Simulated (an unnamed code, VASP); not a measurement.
## MgZnTe2: VASP beside the unnamed code

INCAR

```
SYSTEM = MgZnTe2
PREC     = Accurate       ! precision mode
ENCUT    = 600            ! plane-wave cutoff, eV
EDIFF    = 1E-6           ! SCF threshold, eV
ISMEAR   = 0              ! smearing method
SIGMA    = 0.01           ! smearing width, eV
LREAL    = .False.        ! projectors in reciprocal space
LASPH    = .True.         ! aspherical terms in the spheres
NELM     = 120            ! most SCF steps
ALGO     = Normal         ! electronic algorithm
ISIF     = 2              ! what is computed and relaxed
LWAVE    = .False.        ! write WAVECAR
LCHARG   = .False.        ! write CHGCAR
GGA      = PE             ! functional
NBANDS   = 21             ! bands
GGA_COMPAT= .False.
```

File KPOINTS:

```
regular mesh
0
Gamma
  2 2 2
  0 0 0
```

Contents of POSCAR:

```
MgZnTe2
1.0
    4.4322756059      0.0000000000      0.0000000000
   -2.2161378029      3.8384632713      0.0000000000
    0.0000000000      0.0000000000      7.3299550956
Mg Zn Te
1 1 2
Direct
    0.3333333333      0.6666666667      0.0015623261
    0.6666666667      0.3333333333      0.5007584051
    0.3333333333      0.6666666667      0.3847666169
    0.6666666667      0.3333333333      0.8629126520
```

Input for the unnamed code:

```yaml
crystal:
  lattice:
    - [4.4322756059, 0.0, 0.0]
    - [-2.2161378029, 3.8384632713, 0.0]
    - [0.0, 0.0, 7.3299550956]
  atoms:
    - { symbol: Mg, position: [0.3333333333, 0.6666666667, 0.0015623261] }
    - { symbol: Zn, position: [0.6666666667, 0.3333333333, 0.5007584051] }
    - { symbol: Te, position: [0.3333333333, 0.6666666667, 0.3847666169] }
    - { symbol: Te, position: [0.6666666667, 0.3333333333, 0.862912652] }
kpoints:
  mp_grid: { grid: [2, 2, 2] }
hamiltonian:
  xc: pbe
scf:
  occupations: { method: fixed }
  n_extra_bands: 5
output:
  forces: true
  stress: true
  eigenvalues: true
```

Alike in both runs: task single point; functional PBE; k mesh 2 × 2 × 2; no spin polarisation.

|  | VASP | unnamed code |
| --- | --- | --- |
| version | VASP 6.6.1 | unnamed code |
| potentials or method | VASP PAW PBE potentials, release 64 (Mg, Zn, Te) | plane waves |
| plane-wave cutoff (eV) | 600 | 420 |
| occupations | gaussian, width 0.01 eV | fixed |
| valence electrons in the cell | 26 | 54 |

|  | VASP | unnamed code | unnamed code less VASP |
| --- | --- | --- | --- |
| gap on the k mesh at the Fermi level (eV) | 1.24 | 1.25 | +0.007 |
| pressure (GPa) | 3.0 | 3.0 | -0.04 |
| traceless stress, the component that is largest in VASP (GPa) | -3.29 | -3.28 | +0.011 |
| rms of the force components (eV/Å) | 0.092 | 0.089 | -0.0028 |

Atom by atom the forces differ by 0.004 eV/Å (rms over components). VASP's potentials hold 26 valence electrons a cell and the unnamed code's 54, so a difference there can come from the potentials and not from the codes.

The k mesh is coarse, so the values compare programs but aren't converged. Neither program's run includes spin-orbit coupling.

Time and hardware:

- unnamed code: 1.1 s of wall time on 4 threads of an Arm Neoverse N1, started by `dft run input.yaml --threads 4 --pin off --max-ram 3686MiB --backend cpu --events-out ev --progress --plain --runs-dir out`.

Each time is that of a single run on a host shared with other jobs, which can slow it. A run may also have computed things that aren't shown. The unnamed code was a development build. These times show the scale of the cost.
